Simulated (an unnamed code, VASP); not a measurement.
## Two plane-wave programs on SnGe2

The input INCAR:

```
PREC = Accurate
ENCUT = 600
EDIFF = 1E-6
ISMEAR = 0
SIGMA = 0.1
LREAL = False
LASPH = True
NELM = 80
ALGO = Normal
ISIF = 3
LWAVE = False
LCHARG = False
GGA = PE
IBRION = 2
NSW = 90
EDIFFG = -0.04
```

KPOINTS

```
Automatic mesh
0
Gamma
  6 6 6
```

The input POSCAR:

```
SnGe2
1.0
    0.0000000000      3.1357842200      3.1357842200
    3.1357842200      0.0000000000      3.1357842200
    3.1357842200      3.1357842200      0.0000000000
Sn Ge
1 2
Direct
    0.0000000000      0.0000000000      0.0000000000
    0.2500000000      0.2500000000      0.2500000000
    0.5000000000      0.5000000000      0.5000000000
```

Input for the unnamed code:

```yaml
crystal:
  lattice:
    - [0.0, 3.13578422, 3.13578422]
    - [3.13578422, 0.0, 3.13578422]
    - [3.13578422, 3.13578422, 0.0]
  atoms:
    - { symbol: Sn, position: [0.0, 0.0, 0.0] }
    - { symbol: Ge, position: [0.25, 0.25, 0.25] }
    - { symbol: Ge, position: [0.5, 0.5, 0.5] }
basis:
  ecutwfc: 420
kpoints:
  mp_grid: { grid: [6, 6, 6] }
hamiltonian:
  xc: pbe
scf:
  occupations: { method: gaussian, width: 0.1 }
  lower_state_search: "off"
output:
  forces: true
  stress: true
  eigenvalues: true
relax:
  adjacent_minimum: "off"
  f_tol: 0.04
  max_steps: 70
  cell: { stress_tol: 0.4 }
```

Change from the starting cell: species swapped into the Cu2Se type (F-43m, No. 216).

Alike in both runs: task relaxation of cell and atoms; functional PBE; k mesh 6 × 6 × 6; occupations gaussian, width 0.1 eV; no spin polarisation.

```csv
,VASP,unnamed code
version,VASP 6.6.1,unnamed code
potentials or method,"VASP PAW PBE potentials, release 64 (Sn_d, Ge_d), cutoff 600 eV","scalar-relativistic, plane waves, PAW"
valence electrons in the cell,42,42
```

The unnamed code gave:

* gap on the k mesh at the Fermi level, each at its own relaxed structure (eV): none
* relaxed volume (Å³/atom): 25.58
* relaxed cell length with the largest relative difference (Å): 4.770

Question: What did VASP give for the same quantities?

Answer: gap on the k mesh at the Fermi level, each at its own relaxed structure (eV): none; relaxed volume (Å³/atom): 25.43; relaxed cell length with the largest relative difference (Å): 4.761.

A gap of «none» marks a metal or a gap that the smearing closes.

Noted on VASP's run: the volume moved by over 15 %.

Cost of the runs:

|  | unnamed code | VASP |
| --- | --- | --- |
| wall time | 32 s | not given |
| run on | 1 thread | 1 core |
| processor | Intel Xeon at 2.5 GHz (Skylake/Cascade Lake) | Intel Xeon Platinum 8559C (Emerald Rapids) |
| launch command | `dft run input.yaml --threads 1 --pin off --max-ram 2560MiB --backend cpu --events-out ev --progress --plain --runs-dir out` | `mpirun -np 1 vasp_std > vasp.out` |

Each run was timed once on a shared host, so it is rough. The unnamed code's time covers its whole relaxation, of 5 steps. The unnamed code was a development build. These times show the scale of the cost.
